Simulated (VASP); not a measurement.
# MoS2 in VASP: further runs

Runs on MoS2. Level: PBE+D3(BJ). Tasks: single point.

Everything below comes from runs of VASP 6.6.1. Logs are shortened: lines on timing, memory, paths and dates and some standing lists are left out, and cuts for length are marked.

**1. The cell of the first run**

The typed cell holds 6 atoms: a = 3.212 Å, b = 3.212 Å, c = 12.010 Å, α = 90.00°, β = 90.00°, γ = 120.00°.

**2. Single point, PBE+D3(BJ)**

Input file INCAR:

```
  PREC = Accurate
  ENCUT = 520
  EDIFF = 1E-7
  ISMEAR = 0
  SIGMA = 0.02
  LREAL = F
  LASPH = T
  NELM = 100
  ALGO = Normal
  ISIF = 2
  LWAVE = F
  LCHARG = F
  GGA = PE
  IVDW = 12
  NBANDS = 35
```

Input file KPOINTS:

```
regular mesh
0
Gamma
  12 12 4
```

Input file POSCAR:

```
MoS2
1.0
    3.2122716446      0.0000000000      0.0000000000
   -1.6061358223      2.7819088481      0.0000000000
    0.0000000000      0.0000000000     12.0102482456
Mo S
2 4
Direct
    0.6666666667      0.3333333333      0.2500107565
    0.3333333333      0.6666666667      0.7499892435
    0.3333333333      0.6666666667      0.3786586737
    0.6666666667      0.3333333333      0.8786372439
    0.3333333333      0.6666666667      0.1213627561
    0.6666666667      0.3333333333      0.6213413263
```

Potentials or basis: VASP PAW PBE potentials, release 64 (Mo_sv, S).

Started as:

```console
cat potpaw_PBE.64/Mo_sv/POTCAR potpaw_PBE.64/S/POTCAR > POTCAR
mpirun -np 1 vasp_std > vasp.out
```

OUTCAR:

```text
PREC = Accurate
   ENCUT = 520
   EDIFF = 1E-7
   ISMEAR = 0
   LREAL = F
   LASPH = T
   NELM = 100
   ISIF = 2
   GGA = PE
   IVDW = 12
 IVDW          = 12

 ion  position               nearest neighbor table
   1  0.667  0.333  0.250-   3 2.41   3 2.41   3 2.41   5 2.41   5 2.41   5 2.41
   2  0.333  0.667  0.750-   6 2.41   6 2.41   6 2.41   4 2.41   4 2.41   4 2.41
   3  0.333  0.667  0.379-   1 2.41   1 2.41   1 2.41
   4  0.667  0.333  0.879-   2 2.41   2 2.41   2 2.41
   5  0.333  0.667  0.121-   1 2.41   1 2.41   1 2.41
   6  0.667  0.333  0.621-   2 2.41   2 2.41   2 2.41

  LATTYP: Found a hexagonal cell.
 ALAT       =     3.2122716446
 C/A-ratio  =     3.7388644468

  Lattice vectors:

 A1 = (   3.2122716446,   0.0000000000,   0.0000000000)
 A2 = (  -1.6061358223,   2.7819088481,   0.0000000000)
 A3 = (   0.0000000000,   0.0000000000,  12.0102482456)

Analysis of symmetry for initial positions (statically):
=====================================================================
 Subroutine PRICEL returns:
 Original cell was already a primitive cell.

 Routine SETGRP: Setting up the symmetry group for a
 hexagonal supercell.

 Subroutine GETGRP returns: Found 12 space group operations
 (whereof 12 operations were pure point group operations)
 out of a pool of 24 trial point group operations.

The static configuration has the point symmetry D_3d.

Analysis of symmetry for dynamics (positions and initial velocities):
=====================================================================
 Subroutine PRICEL returns:
 Original cell was already a primitive cell.

 Routine SETGRP: Setting up the symmetry group for a
 hexagonal supercell.

 Subroutine GETGRP returns: Found 12 space group operations
 (whereof 12 operations were pure point group operations)
 out of a pool of 24 trial point group operations.

The dynamic configuration has the point symmetry D_3d.

 Subroutine INISYM returns: Found 12 space group operations
 (whereof 12 operations are pure point group operations),
 and found     1 'primitive' translations

----------------------------------------------------------------------------------------

                                     Primitive cell

  volume of cell :     107.3265

  direct lattice vectors                    reciprocal lattice vectors
     3.212271645  0.000000000  0.000000000     0.311306175  0.179732704  0.000000000
    -1.606135822  2.781908848  0.000000000     0.000000000  0.359465408  0.000000000
     0.000000000  0.000000000 12.010248246     0.000000000  0.000000000  0.083262226

  length of vectors
[... 96 lines left out ...]
   ISIF   =      2    stress and relaxation
   ISYM   =      2    0-nonsym 1-usesym 2-fastsym
   POTIM  = 0.5000    time-step for ionic-motion
   TEBEG  =    0.0;   TEEND  =   0.0 temperature during run
   PSTRESS=    0.0 pullay stress
   NELECT =      52.0000    total number of electrons
   NUPDOWN=      -1.0000    fix difference up-down
   EMIN   =  10.00;   EMAX   =-10.00  energy-range for DOS
   EFERMI =   0.00;   METHOD = LEGACY
   ISMEAR =     0;   SIGMA  =   0.02  broadening in eV -4-tet -1-fermi 0-gaus
   EFERMI_NEDOS =   21; number of points for ismear=-14 and -15
   IALGO  =     38    algorithm
   IMIX   =      4    mixing-type and parameters
     AMIX     =   0.40;   BMIX     =  1.00
     AMIX_MAG =   1.60;   BMIX_MAG =  1.00
  volume/ion in A,a.u.               =      17.89       120.71
  Fermi-wavevector in a.u.,A,eV,Ry     =   1.285800  2.429810 22.494277  1.653283
  Thomas-Fermi vector in A             =   2.417913
   LORBIT       =      0    0 simple, 1 ext, 2 COOP (PROOUT), +10 PAW based schemes
   GGA     = PE    functional components
   LHFCALC =     F    Hartree Fock is set to
   AEXX    =    0.0000 exact exchange contribution
   IVDW    =    12    specifies the selected vdW correction
   LEPSILON=     F    determine dielectric tensor
   LRPA    =     F    only Hartree local field effects (RPA)
 non-spin polarized calculation
 Gauss-broadening in eV      SIGMA  =   0.02
  energy-cutoff  :      520.00
  volume of cell :      107.33
 maximum number of plane-waves:      2928
   NGX = 11   NGY = 11   NGZ = 45

 number of electron      52.0000003 magnetization

 Free energy of the ion-electron system (eV)
  ---------------------------------------------------
  ext. energy  EPLUGINS =         0.00000000
  ---------------------------------------------------
  free energy    TOTEN  =       -43.56230117 eV

  energy without entropy =      -43.56230117  energy(sigma->0) =      -43.56230117

 E-fermi :   7.8450     XC(G=0): -10.8405

 val. band max:        7.6700851458   @ k =   0.0000   0.0000   0.0000
 cond. band min:       8.3564355097   @ k =   0.3333   0.3333   0.0000
 fundamental gap:      0.6863503639
 Fermi energy:         7.8449584876

 k-point     1 :       0.0000    0.0000    0.0000
  band No.  band energies     occupation
      1     -54.0561      2.00000
      2     -54.0561      2.00000
      3     -28.1780      2.00000
      4     -28.1779      2.00000
      5     -28.0119      2.00000
      6     -28.0119      2.00000
[... 901 lines left out ...]
     34      10.1589      0.00000
     35      14.3759      0.00000

 [... further k-points ...]

------------------------ aborting loop because EDIFF is reached ----------------------------------------

 Edisp (eV)   -2.53747

 E8    (eV) :    -1.0233

  FORCE on cell =-STRESS in cart. coord.  units (eV):
  Direction    XX          YY          ZZ          XY          YZ          ZX
  --------------------------------------------------------------------------------------
  -------------------------------------------------------------------------------------
  Total      -3.59281    -3.59281    -0.09636     0.00000     0.00000     0.00000
  in kB     -53.63369   -53.63369    -1.43842     0.00000     0.00000     0.00000
  external pressure =      -36.24 kB  Pullay stress =        0.00 kB

 VOLUME and BASIS-vectors are now :
 -----------------------------------------------------------------------------
  energy-cutoff  :      520.00
  volume of cell :      107.33
      direct lattice vectors                 reciprocal lattice vectors
     3.212271645  0.000000000  0.000000000     0.311306175  0.179732704  0.000000000
    -1.606135822  2.781908848  0.000000000     0.000000000  0.359465408  0.000000000
     0.000000000  0.000000000 12.010248246     0.000000000  0.000000000  0.083262226

 POSITION                                       TOTAL-FORCE (eV/Angst)
 -----------------------------------------------------------------------------------
      1.60614      0.92730      3.00269        -0.000000      0.000000     -0.000077
     -0.00000      1.85461      9.00756         0.000000     -0.000000      0.000077
     -0.00000      1.85461      4.54778        -0.000000     -0.000000     -0.012297
      1.60614      0.92730     10.55265         0.000000     -0.000000     -0.012071
     -0.00000      1.85461      1.45760        -0.000000      0.000000      0.012071
      1.60614      0.92730      7.46246         0.000000      0.000000      0.012297
 -----------------------------------------------------------------------------------
    total drift:                                0.000000     -0.000000      0.000000

  FREE ENERGIE OF THE ION-ELECTRON SYSTEM (eV)
  ---------------------------------------------------
  free  energy   TOTEN  =       -46.0997670895 eV

  energy  without entropy=      -46.0997670895  energy(sigma->0) =      -46.09976709
```

stdout:

```text
POSCAR found type information on POSCAR MoS
 POSCAR found :  2 types and       6 ions
 scaLAPACK will be used
 LDA part: xc-table for (Slater+PW92), standard interpolation
 POSCAR, INCAR and KPOINTS ok, starting setup
 FFT: planning ... GRIDC
 FFT: planning ... GRID_SOFT
 FFT: planning ... GRID
 WAVECAR not read
 entering main loop
```

It took 2.6 min on 1 thread of Intel Xeon Platinum 8124M at 3.00GHz (Skylake/Cascade Lake), shared host; peak memory 0.36 GiB.

What came out:

```yaml
Free_energy: -46.0998 eV
Pressure: -3.6 GPa
Largest_force: 0.012 eV/Å
Band_gap_on_the_k_mesh: 0.69 eV (least direct gap 1.49 eV)
Dispersion_energy_per_atom: -0.423 eV
```

Forces in eV/Å, atoms in the order of the input:
```
Mo   0.000  0.000  0.000
Mo   0.000  0.000  0.000
S    0.000  0.000 -0.012
S    0.000  0.000 -0.012
S    0.000  0.000  0.012
S    0.000  0.000  0.012
```

Caveat: the stress differs along the axes, from -5 to -0 GPa. A k mesh can miss the band edges.

**3. Single point, PBE+D3(BJ) (biaxial strain in the a-b plane: +3.0 %)**

Input file INCAR:

```
SYSTEM = MoS2
PREC     = Accurate       ! precision mode
ENCUT    = 520            ! plane-wave cutoff, eV
EDIFF    = 1E-6           ! SCF threshold, eV
ISMEAR   = 0              ! smearing method
SIGMA    = 0.02           ! smearing width, eV
LREAL    = .False.        ! projectors in reciprocal space
LASPH    = .True.         ! aspherical terms in the spheres
NELM     = 80             ! most SCF steps
ALGO     = Normal         ! electronic algorithm
ISIF     = 2              ! what is computed and relaxed
LWAVE    = .False.        ! write WAVECAR
LCHARG   = .False.        ! write CHGCAR
GGA      = PE             ! functional
IVDW     = 12             ! dispersion correction
NBANDS   = 35             ! bands
```

Input file KPOINTS:

```
regular mesh
0
Gamma
  12 12 4
  0 0 0
```

Edit POSCAR of step 2 so:

```diff
@@ -2,5 +2,5 @@
 1.0
-    3.2122716446      0.0000000000      0.0000000000
-   -1.6061358223      2.7819088481      0.0000000000
-    0.0000000000      0.0000000000     12.0102482456
+    3.2437645039      0.0000000000      0.0000000000
+   -1.6218822519      2.8091824643      0.0000000000
+    0.0000000000      0.0000000000     11.8761962771
 Mo S
```

Potentials or basis: VASP PAW PBE potentials, release 64 (Mo_sv, S).

Started as:

```console
cat potpaw_PBE.64/Mo_sv/POTCAR potpaw_PBE.64/S/POTCAR > POTCAR
mpirun -np 1 vasp_std > vasp.out
```

Wall time 2.5 min (1 thread of Intel Xeon Platinum 8124M at 3.00GHz (Skylake/Cascade Lake), shared host); peak memory 0.36 GiB.

It converged, with:

- Free energy: -46.0120 eV
- Pressure: -4.5 GPa
- Largest force: 0.108 eV/Å
- Band gap on the k mesh: 0.45 eV (least direct gap 1.39 eV)
- Dispersion energy per atom: -0.419 eV

Forces in eV/Å, atoms in the order of the input:
```
Mo   0.000  0.000  0.000
Mo   0.000  0.000  0.000
S    0.000  0.000  0.107
S    0.000  0.000  0.108
S    0.000  0.000 -0.108
S    0.000  0.000 -0.107
```

Stress tensor (GPa, compression positive):
```
-7.38  0.00  0.00
 0.00 -7.38  0.00
 0.00  0.00  1.31
```

Levels at points of the mesh, in eV from the valence-band top:
```csv
k point,band 22,band 23,band 24,band 25,band 26,band 27,band 28,band 29,band 30,band 31
"(0.00, 0.00, 0.00)",-2.60,-2.60,-1.09,-0.96,0.00,1.65,1.65,1.68,1.68,1.87
"(0.50, 0.00, 0.00)",-2.47,-2.28,-2.02,-1.69,-1.43,1.05,1.12,1.51,1.70,2.52
"(0.00, 0.00, 0.50)",-2.64,-2.50,-2.50,-0.20,-0.20,1.65,1.65,1.65,1.65,2.00
"(0.50, 0.00, 0.50)",-2.68,-2.15,-2.15,-1.54,-1.54,1.08,1.08,1.62,1.62,2.91
```

Caveat: the cell differs from its parent crystal (biaxial strain in the a-b plane: +3.0 %); the stress differs along the axes, from -7 to 1 GPa.

**4. Single point, PBE+D3(BJ) (biaxial strain in the a-b plane: +3.0 %, then relaxed in part)**

Input file INCAR:

```
  ALGO = Normal
  EDIFF = 1E-6
  ENCUT = 520
  GGA = PE
  ISIF = 2
  ISMEAR = 0
  IVDW = 12
  LASPH = T
  LCHARG = F
  LREAL = F
  LWAVE = F
  NBANDS = 35
  NELM = 60
  PREC = Accurate
  SIGMA = 0.02
```

Input file KPOINTS:

```
k-points
0
Gamma
  12 12 4
```

Input file POSCAR:

```
MoS2
1.0
    3.2437645039      0.0000000000      0.0000000000
   -1.6218822519      2.8091824643      0.0000000000
    0.0000000000      0.0000000000     11.9713414737
Mo S
2 4
Direct
    0.6666666667      0.3333333333      0.2500390445
    0.3333333333      0.6666666667      0.7499609555
    0.3333333333      0.6666666667      0.3782874063
    0.6666666667      0.3333333333      0.8782100042
    0.3333333333      0.6666666667      0.1217899958
    0.6666666667      0.3333333333      0.6217125937
```

Potentials or basis: VASP PAW PBE potentials, release 64 (Mo_sv, S).

Started as:

```console
cat potpaw_PBE.64/Mo_sv/POTCAR potpaw_PBE.64/S/POTCAR > POTCAR
mpirun -np 1 vasp_std > vasp.out
```

OUTCAR:

```text
EDIFF = 1E-6
   ENCUT = 520
   GGA = PE
   ISIF = 2
   ISMEAR = 0
   IVDW = 12
   LASPH = T
   LREAL = F
   NELM = 60
   PREC = Accurate
 IVDW          = 12

 ion  position               nearest neighbor table
   1  0.667  0.333  0.250-   3 2.42   3 2.42   3 2.42   5 2.42   5 2.42   5 2.42
   2  0.333  0.667  0.750-   6 2.42   6 2.42   6 2.42   4 2.42   4 2.42   4 2.42
   3  0.333  0.667  0.378-   1 2.42   1 2.42   1 2.42
   4  0.667  0.333  0.878-   2 2.42   2 2.42   2 2.42
   5  0.333  0.667  0.122-   1 2.42   1 2.42   1 2.42
   6  0.667  0.333  0.622-   2 2.42   2 2.42   2 2.42

  LATTYP: Found a hexagonal cell.
 ALAT       =     3.2437645039
 C/A-ratio  =     3.6905704651

  Lattice vectors:

 A1 = (   3.2437645039,   0.0000000000,   0.0000000000)
 A2 = (  -1.6218822519,   2.8091824643,   0.0000000000)
 A3 = (   0.0000000000,   0.0000000000,  11.9713414737)

Analysis of symmetry for initial positions (statically):
=====================================================================
 Subroutine PRICEL returns:
[... 182 lines left out ...]
 cond. band min:       8.0391624605   @ k =   0.3333   0.3333   0.0000
 fundamental gap:      0.5133989479
 Fermi energy:         7.8229907834

 k-point     1 :       0.0000    0.0000    0.0000
  band No.  band energies     occupation
      1     -54.2796      2.00000
      2     -54.2796      2.00000
      3     -28.3817      2.00000
      4     -28.3816      2.00000
      5     -28.2496      2.00000
      6     -28.2496      2.00000
[... 901 lines left out ...]
     34       9.8863      0.00000
     35      14.0101      0.00000

 [... further k-points ...]

------------------------ aborting loop because EDIFF is reached ----------------------------------------

 Edisp (eV)   -2.49521

 E8    (eV) :    -1.0063

  FORCE on cell =-STRESS in cart. coord.  units (eV):
  Direction    XX          YY          ZZ          XY          YZ          ZX
  --------------------------------------------------------------------------------------
  -------------------------------------------------------------------------------------
  Total      -5.26676    -5.26676    -0.11103    -0.00000    -0.00000     0.00000
  in kB     -77.35393   -77.35393    -1.63065    -0.00000    -0.00000     0.00000
  external pressure =      -52.11 kB  Pullay stress =        0.00 kB

 VOLUME and BASIS-vectors are now :
 -----------------------------------------------------------------------------
  energy-cutoff  :      520.00
  volume of cell :      109.09
      direct lattice vectors                 reciprocal lattice vectors
     3.243764504  0.000000000  0.000000000     0.308283785  0.177987726  0.000000000
    -1.621882252  2.809182464  0.000000000     0.000000000  0.355975453  0.000000000
     0.000000000  0.000000000 11.971341474     0.000000000  0.000000000  0.083532827

 POSITION                                       TOTAL-FORCE (eV/Angst)
 -----------------------------------------------------------------------------------
      1.62188      0.93639      2.99330        -0.000000     -0.000000     -0.000345
     -0.00000      1.87279      8.97804        -0.000000      0.000000      0.000345
     -0.00000      1.87279      4.52861         0.000000      0.000000     -0.013661
      1.62188      0.93639     10.51335         0.000000      0.000000     -0.012918
     -0.00000      1.87279      1.45799         0.000000     -0.000000      0.012918
      1.62188      0.93639      7.44273         0.000000     -0.000000      0.013661
 -----------------------------------------------------------------------------------
    total drift:                                0.000000     -0.000000      0.000000

  FREE ENERGIE OF THE ION-ELECTRON SYSTEM (eV)
  ---------------------------------------------------
  free  energy   TOTEN  =       -46.0145857332 eV

  energy  without entropy=      -46.0145857332  energy(sigma->0) =      -46.01458573
```

stdout:

```text
POSCAR found type information on POSCAR MoS
 POSCAR found :  2 types and       6 ions
 scaLAPACK will be used
 LDA part: xc-table for (Slater+PW92), standard interpolation
 POSCAR, INCAR and KPOINTS ok, starting setup
 FFT: planning ... GRIDC
 FFT: planning ... GRID_SOFT
 FFT: planning ... GRID
 WAVECAR not read
 entering main loop
```

Run time: 2.8 min. Hardware: 1 thread of Intel Xeon Platinum 8124M at 3.00GHz (Skylake/Cascade Lake), shared host; peak memory 0.36 GiB.

What came out:

```yaml
Free_energy: -46.0146 eV
Pressure: -5.2 GPa
Largest_force: 0.014 eV/Å
Band_gap_on_the_k_mesh: 0.51 eV (least direct gap 1.40 eV)
Dispersion_energy_per_atom: -0.416 eV
```

Forces in eV/Å, atoms in the order of the input:
```
Mo   0.000  0.000  0.000
Mo   0.000  0.000  0.000
S    0.000  0.000 -0.014
S    0.000  0.000 -0.013
S    0.000  0.000  0.013
S    0.000  0.000  0.014
```

Caveat: the cell differs from its parent crystal (biaxial strain in the a-b plane: +3.0 %, then relaxed in part); the stress differs along the axes, from -8 to -0 GPa. A k mesh can miss the band edges.

**5. The runs side by side**

```tsv
cell	gap on the mesh (eV)	pressure (GPa)	largest force (eV/Å)
a = 3.212, b = 3.212, c = 12.010 Å, angles 90.0, 90.0, 120.0°, 6 atoms, atomic positions A	0.69	-3.6	0.01
a = 3.244, b = 3.244, c = 11.876 Å, angles 90.0, 90.0, 120.0°, 6 atoms, atomic positions A	0.45	-4.5	0.11
a = 3.244, b = 3.244, c = 11.971 Å, angles 90.0, 90.0, 120.0°, 6 atoms, atomic positions B	0.51	-5.2	0.01
```

Alike in all rows: task single point; level PBE+D3(BJ); potentials or basis VASP PAW PBE potentials, release 64 (Mo_sv, S); no spin polarisation; k mesh 12 × 12 × 4; cutoff (eV) 520; smearing gaussian 0.02 eV.

Caveats: the stress differs along the axes, from -5 to -0 GPa (at least some runs); the stress differs along the axes, from -7 to 1 GPa (at least some runs); the stress differs along the axes, from -8 to -0 GPa (at least some runs).

Total energies depend on the potentials used, so only differences within one code and one set of settings carry meaning.
